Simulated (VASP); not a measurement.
# PbS (Fm-3m) in VASP: single point with r2SCAN

Aim: the single point of PbS with r2SCAN.

All numbers are computed with VASP 6.6.1; they aren't measurements. Logs are shortened: lines on timing, memory, paths and dates and some standing lists are left out, and cuts for length are marked.

**1. The cell of the first run**

The structure is cubic, space group Fm-3m (No. 225). Conventional cell: a = 5.974 Å, b = 5.974 Å, c = 5.974 Å, α = 90.00°, β = 90.00°, γ = 90.00°. Within 3.9 Å of Pb (site symmetry m-3m) lie 6 S at 2.99 Å. S (site symmetry m-3m) has 6 Pb at 2.99 Å within 3.9 Å.

**2. Single point, r2SCAN**

POSCAR

```
PbS
1.0
    0.0000000000      2.9871483877      2.9871483877
    2.9871483877      0.0000000000      2.9871483877
    2.9871483877      2.9871483877      0.0000000000
Pb S
1 1
Direct
    0.0000000000      0.0000000000      0.0000000000
    0.5000000000      0.5000000000      0.5000000000
```

INCAR.step1

```
SYSTEM = PbS
ALGO = Normal
EDIFF = 1E-5
ENCUT = 550
GGA = PE
GGA_COMPAT = .False.
ISMEAR = 0
LASPH = .True.
LCHARG = .False.
LREAL = .False.
LWAVE = .True.
NBANDS = 17
NELM = 120
PREC = Accurate
SIGMA = 0.02
```

INCAR.step2

```
SYSTEM = PbS
ALGO = Normal
EDIFF = 1E-6
ENCUT = 550
GGA_COMPAT = .False.
ISIF = 2
ISMEAR = 0
ISTART = 1
LASPH = .True.
LCHARG = .True.
LELF = .True.
LMIXTAU = .True.
LREAL = .False.
LVHAR = .True.
LWAVE = .False.
METAGGA = R2SCAN
NBANDS = 17
NELM = 120
PREC = Accurate
SIGMA = 0.02
```

KPOINTS

```
k-points
0
Gamma
  8 8 8
  0 0 0
```

Potentials or basis: VASP PAW PBE potentials, release 64 (Pb_d, S).

Command:

```sh
$ cat potpaw_PBE.64/Pb_d/POTCAR potpaw_PBE.64/S/POTCAR > POTCAR
$ cp INCAR.step1 INCAR
$ mpirun -np 1 vasp_std > vasp.out
$ cp INCAR.step2 INCAR
$ mpirun -np 1 vasp_std > vasp.out
```

OUTCAR:

```text
SYSTEM = PbS
   EDIFF = 1E-6
   ENCUT = 550
   ISIF = 2
   ISMEAR = 0
   ISTART = 1
   LASPH = .True.
   LREAL = .False.
   METAGGA = R2SCAN
   NELM = 120
   PREC = Accurate

 ion  position               nearest neighbor table
   1  0.000  0.000  0.000-   2 2.99   2 2.99   2 2.99   2 2.99   2 2.99   2 2.99
   2  0.500  0.500  0.500-   1 2.99   1 2.99   1 2.99   1 2.99   1 2.99   1 2.99

  LATTYP: Found a face centered cubic cell.
 ALAT       =     5.9742967754

  Lattice vectors:

 A1 = (   0.0000000000,   2.9871483877,   2.9871483877)
 A2 = (   2.9871483877,   0.0000000000,   2.9871483877)
 A3 = (   2.9871483877,   2.9871483877,   0.0000000000)

Analysis of symmetry for initial positions (statically):
=====================================================================
 Subroutine PRICEL returns:
 Original cell was already a primitive cell.

 Routine SETGRP: Setting up the symmetry group for a
 face centered cubic supercell.

 Subroutine GETGRP returns: Found 48 space group operations
 (whereof 48 operations were pure point group operations)
 out of a pool of 48 trial point group operations.

The static configuration has the point symmetry O_h .

Analysis of symmetry for dynamics (positions and initial velocities):
=====================================================================
 Subroutine PRICEL returns:
 Original cell was already a primitive cell.

 Routine SETGRP: Setting up the symmetry group for a
 face centered cubic supercell.

 Subroutine GETGRP returns: Found 48 space group operations
 (whereof 48 operations were pure point group operations)
 out of a pool of 48 trial point group operations.

The dynamic configuration has the point symmetry O_h .

 Subroutine INISYM returns: Found 48 space group operations
 (whereof 48 operations are pure point group operations),
 and found     1 'primitive' translations

----------------------------------------------------------------------------------------

                                     Primitive cell

  volume of cell :      53.3090

  direct lattice vectors                    reciprocal lattice vectors
     0.000000000  2.987148388  2.987148388    -0.167383717  0.167383717  0.167383717
[... 81 lines left out ...]
   LNONCOLLINEAR =      F non collinear calculations
   LSORBIT =      F    spin-orbit coupling
   LASPH  =      T    aspherical Exc in radial PAW
   ENCUT  =  550.0 eV  40.42 Ry    6.36 a.u.   8.08  8.08  8.08*2*pi/ulx,y,z
   NELM   =    120;   NELMIN=  2; NELMDL=  0     # of ELM steps
   EDIFF  = 0.1E-05   stopping-criterion for ELM
   LREAL  =      F    real-space projection
   EDIFFG = 0.1E-04   stopping-criterion for IOM
   NSW    =      0    number of steps for IOM
   IBRION =     -1    ionic relax: 0-MD 1-quasi-New 2-CG
   NFREE  =      0    steps in history (QN), initial steepest desc. (CG)
   ISIF   =      2    stress and relaxation
   ISYM   =      2    0-nonsym 1-usesym 2-fastsym
   POTIM  = 0.5000    time-step for ionic-motion
   TEBEG  =    0.0;   TEEND  =   0.0 temperature during run
   PSTRESS=    0.0 pullay stress
   NELECT =      20.0000    total number of electrons
   NUPDOWN=      -1.0000    fix difference up-down
   EMIN   =  10.00;   EMAX   =-10.00  energy-range for DOS
   EFERMI =   0.00;   METHOD = LEGACY
   ISMEAR =     0;   SIGMA  =   0.02  broadening in eV -4-tet -1-fermi 0-gaus
   EFERMI_NEDOS =   21; number of points for ismear=-14 and -15
   IALGO  =     38    algorithm
   IMIX   =      4    mixing-type and parameters
     AMIX     =   0.40;   BMIX     =  1.00
     AMIX_MAG =   1.60;   BMIX_MAG =  1.00
  volume/ion in A,a.u.               =      26.65       179.87
  Fermi-wavevector in a.u.,A,eV,Ry     =   1.180732  2.231260 18.968267  1.394128
  Thomas-Fermi vector in A             =   2.317019
   LORBIT       =      0    0 simple, 1 ext, 2 COOP (PROOUT), +10 PAW based schemes
   METAGGA = R2SCAN    functional components
   LHFCALC =     F    Hartree Fock is set to
   AEXX    =    0.0000 exact exchange contribution
   IVDW    =     0    specifies the selected vdW correction
   LEPSILON=     F    determine dielectric tensor
   LRPA    =     F    only Hartree local field effects (RPA)
 non-spin polarized calculation
 Gauss-broadening in eV      SIGMA  =   0.02
  energy-cutoff  :      550.00
  volume of cell :       53.31
 maximum number of plane-waves:      1588
   NGX = 17   NGY = 17   NGZ = 17

 number of electron      20.0000001 magnetization

 Free energy of the ion-electron system (eV)
  ---------------------------------------------------
  ext. energy  EPLUGINS =         0.00000000
  ---------------------------------------------------
  free energy    TOTEN  =       -65.61219001 eV

  energy without entropy =      -65.61219001  energy(sigma->0) =      -65.61219001

 E-fermi :   5.5152     XC(G=0): -10.1464

 val. band max:        5.3972502472   @ k =   0.5000   0.0000   0.0000
 cond. band min:       6.0991219204   @ k =   0.5000   0.0000   0.0000
 fundamental gap:      0.7018716732
 Fermi energy:         5.5151783499

 k-point     1 :       0.0000    0.0000    0.0000
  band No.  band energies     occupation
      1     -12.0004      2.00000
      2     -12.0004      2.00000
      3     -12.0004      2.00000
      4     -11.9838      2.00000
      5     -11.9838      2.00000
      6      -8.5981      2.00000
[... 457 lines left out ...]
      4     -11.9738      2.00000
      5     -11.9544      2.00000
      6      -7.1776      2.00000
[... 9 lines left out ...]
     16      16.8559      0.00000
     17      17.1939      0.00000

 [... further k-points ...]

------------------------ aborting loop because EDIFF is reached ----------------------------------------

  FORCE on cell =-STRESS in cart. coord.  units (eV):
  Direction    XX          YY          ZZ          XY          YZ          ZX
  --------------------------------------------------------------------------------------
  -------------------------------------------------------------------------------------
  Total       -0.0022566     -0.0022566     -0.0022566      0.0000000     -0.0000000     -0.0000000
  in kB       -0.0678213     -0.0678213     -0.0678213      0.0000000     -0.0000000     -0.0000000
  external PRESSURE =      -0.0678213 kB  Pullay stress =       0.0000000 kB

 VOLUME and BASIS-vectors are now :
 -----------------------------------------------------------------------------
  energy-cutoff  :      550.00
  volume of cell :       53.31
      direct lattice vectors                 reciprocal lattice vectors
     0.000000000  2.987148388  2.987148388    -0.167383717  0.167383717  0.167383717
     2.987148388  0.000000000  2.987148388     0.167383717 -0.167383717  0.167383717
     2.987148388  2.987148388  0.000000000     0.167383717  0.167383717 -0.167383717

 POSITION                                       TOTAL-FORCE (eV/Angst)
 -----------------------------------------------------------------------------------
      0.00000      0.00000      0.00000         0.000000      0.000000      0.000000
      2.98715      2.98715      2.98715         0.000000      0.000000     -0.000000
 -----------------------------------------------------------------------------------
    total drift:                                0.000000     -0.000000     -0.000000

  FREE ENERGIE OF THE ION-ELECTRON SYSTEM (eV)
  ---------------------------------------------------
  free  energy   TOTEN  =       -65.6121900129 eV

  energy  without entropy=      -65.6121900129  energy(sigma->0) =      -65.61219001
```

Wall time 66 s (1 thread of Intel Xeon (Emerald Rapids), shared host); peak memory 0.2 GiB.

What came out:

| Item | Value |
| --- | --- |
| Free energy | -65.6122 eV |
| Pressure | 0.0 GPa |
| Band gap on the k mesh | 0.70 eV |

Caveat: the PAW data sets were made with another functional, which shifts forces and pressure a little; spin-orbit coupling is left out, which moves the levels of the heavy elements.
